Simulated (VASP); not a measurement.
Write the native input for VASP 6.6.1 that does the following.

- Task: relaxation of cell and atoms
- Functional: revPBE
- Potentials or basis: VASP PAW PBE potentials, release 64 (Co)
- Cutoff: 600 eV
- k mesh: 11 × 11 × 11
- Occupations: fermi-dirac, width 0.1 eV
- Spin: no spin polarisation
- Dipole correction: no
- Further INCAR settings: ALGO = Normal; EDIFF = 1e-06; IBRION = 2; EDIFFG = -0.01; NSW = 80; ISIF = 3

The structure of Co lies in POSCAR:

```
Co
1.0
    0.0000000000      2.4634331982      2.4634331982
    2.4634331982      0.0000000000      2.4634331982
    2.4634331982      2.4634331982      0.0000000000
Co
2
Direct
    0.1250000000      0.1250000000      0.1250000000
    0.8750000000      0.8750000000      0.8750000000
```

These files were run (other wordings do the same):

INCAR

```
SYSTEM = Co
PREC     = Accurate       ! precision mode
ENCUT    = 600            ! plane-wave cutoff, eV
EDIFF    = 1E-6           ! SCF threshold, eV
ISMEAR   = -1             ! smearing method
SIGMA    = 0.1            ! smearing width, eV
LREAL    = .False.        ! projectors in reciprocal space
LASPH    = .True.         ! aspherical terms in the spheres
NELM     = 100            ! most SCF steps
ALGO     = Normal         ! electronic algorithm
ISIF     = 3              ! what is computed and relaxed
LWAVE    = .False.        ! write WAVECAR
LCHARG   = .False.        ! write CHGCAR
GGA      = RE             ! functional
IBRION   = 2              ! ionic algorithm
NSW      = 80             ! ionic steps
EDIFFG   = -0.01          ! ionic threshold
```

KPOINTS

```
regular mesh
0
Gamma
  11 11 11
  0 0 0
```

Potentials or basis: VASP PAW PBE potentials, release 64 (Co).

Launch:

```bash
$ cat potpaw_PBE.64/Co/POTCAR > POTCAR
$ mpirun -np 1 vasp_std > vasp.out
```

It gave:

```yaml
Relaxed_volume: 15.14 Å³/atom
Relaxed_cell: a = 3.498 Å, b = 3.498 Å, c = 3.498 Å, α = 60.00°, β = 60.00°, γ = 60.00°
Space_group_after_relaxing_to_0.05_Å: Fd-3m (No. 227)
Energy_gained_by_relaxing: 0.9 meV/atom
Ionic_steps: 3
Pressure_after_relaxing: 0.0 GPa
Band_gap_on_the_k_mesh: zero (band 9 reaches 6.65 eV, above the bottom of band 10 at 5.98 eV)
```

Caveat: the PAW data sets were made with another functional, which shifts forces and pressure a little; the run has no spin polarisation.

Wall time 36 s on 1 thread of AMD EPYC 9R45 96-Core Processor (Zen 5), with other jobs on the host, peak memory 0.14 GiB.
